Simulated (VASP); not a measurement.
# SH in VASP: single point with PBE

Aim: the single point of SH with PBE.

Everything below comes from runs of VASP 6.6.1. Logs are shortened: lines on timing, memory, paths and dates and some standing lists are left out, and cuts for length are marked.

### Step 1. The cell of the first run

The cell holds a molecule in a box, 2 atoms: a = 15.000 Å, b = 15.500 Å, c = 16.000 Å, α = 90.00°, β = 90.00°, γ = 90.00°.

### Step 2. Single point, PBE, collinear spin

The input, INCAR:

```
SYSTEM = HS
  ALGO = Normal
  EDIFF = 1E-6
  ENCUT = 400
  GGA = PE
  GGA_COMPAT = .FALSE.
  ISIF = 2
  ISMEAR = 0
  ISPIN = 2
  ISYM = 0
  LASPH = .TRUE.
  LCHARG = .FALSE.
  LORBIT = 11
  LREAL = .FALSE.
  LWAVE = .FALSE.
  MAGMOM = 1 0
  NBANDS = 14
  NELM = 200
  NELMDL = -8
  PREC = Accurate
  SIGMA = 0.005
```

The input, KPOINTS:

```
k-points
0
G
  1 1 1
  0 0 0
```

The input, POSCAR:

```
HS
1.0
   15.0000000000      0.0000000000      0.0000000000
    0.0000000000     15.5000000000      0.0000000000
    0.0000000000      0.0000000000     16.0000000000
S H
1 1
Direct
    0.4594553352      0.4989886352      0.4812764321
    0.5405446648      0.5010113648      0.5187235679
```

Potentials or basis: VASP PAW PBE potentials, release 64 (S, H).

On the command line:

```console
> cat potpaw_PBE.64/S/POTCAR potpaw_PBE.64/H/POTCAR > POTCAR
> mpirun -np 1 vasp_gam > vasp.out
```

OUTCAR:

```text
SYSTEM = HS
   EDIFF = 1E-6
   ENCUT = 400
   GGA = PE
   ISIF = 2
   ISMEAR = 0
   ISPIN = 2
   ISYM = 0
   LASPH = .TRUE.
   LORBIT = 11
   LREAL = .FALSE.
   NELM = 200
   NELMDL = -8
   PREC = Accurate

 ion  position               nearest neighbor table
   1  0.459  0.499  0.481-   2 1.36
   2  0.541  0.501  0.519-   1 1.36

IMPORTANT INFORMATION: All symmetrisations will be switched off!
NOSYMM: (Re-)initialisation of all symmetry stuff for point group C_1.

----------------------------------------------------------------------------------------

                                     Primitive cell

  volume of cell :    3720.0000

  direct lattice vectors                    reciprocal lattice vectors
    15.000000000  0.000000000  0.000000000     0.066666667  0.000000000  0.000000000
     0.000000000 15.500000000  0.000000000     0.000000000  0.064516129  0.000000000
     0.000000000  0.000000000 16.000000000     0.000000000  0.000000000  0.062500000

  length of vectors
    15.000000000 15.500000000 16.000000000     0.066666667  0.064516129  0.062500000

  position of ions in fractional coordinates (direct lattice)
     0.459455335  0.498988635  0.481276432
     0.540544665  0.501011365  0.518723568

  ion indices of the primitive-cell ions
   primitive index   ion index
                 1           1
                 2           2

----------------------------------------------------------------------------------------

 KPOINTS: k-points

Automatic generation of k-mesh.
 Grid dimensions read from file:
 generate k-points for:    1    1    1

 Generating k-lattice:

  Cartesian coordinates                     Fractional coordinates (reciprocal lattice)
     0.066666667  0.000000000  0.000000000     1.000000000  0.000000000  0.000000000
     0.000000000  0.064516129  0.000000000     0.000000000  1.000000000  0.000000000
     0.000000000  0.000000000  0.062500000     0.000000000  0.000000000  1.000000000

  Length of vectors
     0.066666667  0.064516129  0.062500000

  Shift w.r.t. Gamma in fractional coordinates (k-lattice)
     0.000000000  0.000000000  0.000000000

 Subroutine IBZKPT returns following result:
 ===========================================

 Found      1 irreducible k-points:

 Following reciprocal coordinates:
            Coordinates               Weight
  0.000000  0.000000  0.000000      1.000000
   k-points           NKPTS =      1   k-points in BZ     NKDIM =      1   number of bands    NBANDS=     14
   number of dos      NEDOS =    301   number of ions     NIONS =      2
   total plane-waves  NPLWV = ******
   dimension x,y,z NGX =    98 NGY =  108 NGZ =  108
   dimension x,y,z NGXF=   196 NGYF=  216 NGZF=  216
   ions per type =               1   1
   NGX,Y,Z   is equivalent  to a cutoff of  10.86, 11.58, 11.22 a.u.
   NGXF,Y,Z  is equivalent  to a cutoff of  21.72, 23.17, 22.44 a.u.
 SYSTEM =  HS
   PREC   = accura    normal or accurate (medium, high low for compatibility)
   ISTART =      0    job   : 0-new  1-cont  2-samecut
   ICHARG =      2    charge: 1-file 2-atom 10-const
   ISPIN  =      2    spin polarized calculation?
   LNONCOLLINEAR =      F non collinear calculations
   LSORBIT =      F    spin-orbit coupling
   LASPH  =      T    aspherical Exc in radial PAW
   ENCUT  =  400.0 eV  29.40 Ry    5.42 a.u.  24.46 25.28 26.09*2*pi/ulx,y,z
   NELM   =    200;   NELMIN=  2; NELMDL= -8     # of ELM steps
   EDIFF  = 0.1E-05   stopping-criterion for ELM
   LREAL  =      F    real-space projection
   EDIFFG = 0.1E-04   stopping-criterion for IOM
   NSW    =      0    number of steps for IOM
   IBRION =     -1    ionic relax: 0-MD 1-quasi-New 2-CG
   NFREE  =      0    steps in history (QN), initial steepest desc. (CG)
   ISIF   =      2    stress and relaxation
   ISYM   =      0    0-nonsym 1-usesym 2-fastsym
   POTIM  = 0.5000    time-step for ionic-motion
   TEBEG  =    0.0;   TEEND  =   0.0 temperature during run
   PSTRESS=    0.0 pullay stress
   NELECT =       7.0000    total number of electrons
   NUPDOWN=      -1.0000    fix difference up-down
   EMIN   =  10.00;   EMAX   =-10.00  energy-range for DOS
   EFERMI =   0.00;   METHOD = LEGACY
   ISMEAR =     0;   SIGMA  =   0.01  broadening in eV -4-tet -1-fermi 0-gaus
   EFERMI_NEDOS =   21; number of points for ismear=-14 and -15
   IALGO  =     38    algorithm
   IMIX   =      4    mixing-type and parameters
     AMIX     =   0.40;   BMIX     =  1.00
     AMIX_MAG =   1.60;   BMIX_MAG =  1.00
  volume/ion in A,a.u.               =    1860.00     12551.90
  Fermi-wavevector in a.u.,A,eV,Ry     =   0.202113  0.381937  0.555791  0.040849
  Thomas-Fermi vector in A             =   0.958629
   LORBIT       =     11    0 simple, 1 ext, 2 COOP (PROOUT), +10 PAW based schemes
   GGA     = PE    functional components
   LHFCALC =     F    Hartree Fock is set to
   AEXX    =    0.0000 exact exchange contribution
   IVDW    =     0    specifies the selected vdW correction
   LEPSILON=     F    determine dielectric tensor
   LRPA    =     F    only Hartree local field effects (RPA)
 spin polarized calculation
 Gauss-broadening in eV      SIGMA  =   0.01
  energy-cutoff  :      400.00
  volume of cell :     3720.00
 maximum number of plane-waves:     33758
 NGX is ok and might be reduce to    98

 number of electron       6.9999999 magnetization       1.0000000

 Free energy of the ion-electron system (eV)
  ---------------------------------------------------
  ext. energy  EPLUGINS =         0.00000000
  ---------------------------------------------------
  free energy    TOTEN  =        -6.01159697 eV

  energy without entropy =       -6.01159697  energy(sigma->0) =       -6.01159697

 E-fermi :  -6.1405     XC(G=0):  -0.2713

 val. band max:       -6.1657399712   @ k =   0.0000   0.0000   0.0000
 cond. band min:      -5.6598239337   @ k =   0.0000   0.0000   0.0000
 fundamental gap:      0.5059160375
 Fermi energy:        -6.1405201524

 spin component 1

 k-point     1 :       0.0000    0.0000    0.0000
  band No.  band energies     occupation
      1     -18.2929      1.00000
      2     -10.1131      1.00000
      3      -7.7959      1.00000
      4      -6.5019      1.00000
      5      -0.8796      0.00000
      6      -0.0242      0.00000
      7       0.3714      0.00000
      8       0.4178      0.00000
      9       0.4535      0.00000
     10       0.4679      0.00000
     11       0.5011      0.00000
     12       0.5855      0.00000
     13       0.9501      0.00000
     14       0.9521      0.00000
 Fermi energy:        -6.1405201524

 spin component 2

 k-point     1 :       0.0000    0.0000    0.0000
  band No.  band energies     occupation
      1     -17.3869      1.00000
      2      -9.7884      1.00000
      3      -6.1657      1.00000
      4      -5.6598      0.00000
      5      -0.6837      0.00000
      6       0.0335      0.00000
      7       0.4567      0.00000
      8       0.4651      0.00000
      9       0.4966      0.00000
     10       0.5077      0.00000
     11       0.5533      0.00000
     12       0.6299      0.00000
     13       0.9873      0.00000
     14       0.9915      0.00000

------------------------ aborting loop because EDIFF is reached ----------------------------------------

  FORCE on cell =-STRESS in cart. coord.  units (eV):
  Direction    XX          YY          ZZ          XY          YZ          ZX
  --------------------------------------------------------------------------------------
  -------------------------------------------------------------------------------------
  Total       -0.1193310     -0.0630546     -0.0792212     -0.0026314      0.0017043     -0.0257903
  in kB       -0.0513950     -0.0271572     -0.0341200     -0.0011333      0.0007340     -0.0111077
  external PRESSURE =      -0.0375574 kB  Pullay stress =       0.0000000 kB

 VOLUME and BASIS-vectors are now :
 -----------------------------------------------------------------------------
  energy-cutoff  :      400.00
  volume of cell :     3720.00
      direct lattice vectors                 reciprocal lattice vectors
    15.000000000  0.000000000  0.000000000     0.066666667  0.000000000  0.000000000
     0.000000000 15.500000000  0.000000000     0.000000000  0.064516129  0.000000000
     0.000000000  0.000000000 16.000000000     0.000000000  0.000000000  0.062500000

 POSITION                                       TOTAL-FORCE (eV/Angst)
 -----------------------------------------------------------------------------------
      6.89183      7.73432      7.70042         0.048398      0.001434      0.023818
      8.10817      7.76568      8.29958        -0.048398     -0.001434     -0.023818
 -----------------------------------------------------------------------------------
    total drift:                               -0.000305      0.000013     -0.000122

  FREE ENERGIE OF THE ION-ELECTRON SYSTEM (eV)
  ---------------------------------------------------
  free  energy   TOTEN  =        -6.0115969675 eV

  energy  without entropy=       -6.0115969675  energy(sigma->0) =       -6.01159697

 total charge

# of ion       s       p       d       tot
------------------------------------------
    1        1.367   2.263   0.000   3.629
    2        0.557   0.035   0.000   0.592
--------------------------------------------------
tot          1.924   2.297   0.000   4.221

 magnetization (x)

# of ion       s       p       d       tot
------------------------------------------
    1        0.017   0.541   0.000   0.559
    2       -0.010   0.003   0.000  -0.007
--------------------------------------------------
tot          0.007   0.544   0.000   0.551
```

Wall time 8.4 min (1 thread of Intel Xeon (Emerald Rapids), shared host); peak memory 2.5 GiB.

What came out:

```
Free energy                                           : -6.0116 eV
Largest force                                         : 0.054 eV/Å
Gap between the frontier levels                       : 0.51 eV
Net moment                                            : 1.00 μB per cell
Site moments                                          : S +0.56; H -0.01 μB
Valence electrons inside the program's atomic spheres : S 3.63; H 0.59
```

Forces on the atoms (eV/Å):
```
S    0.048  0.001  0.024
H   -0.048 -0.001 -0.024
```
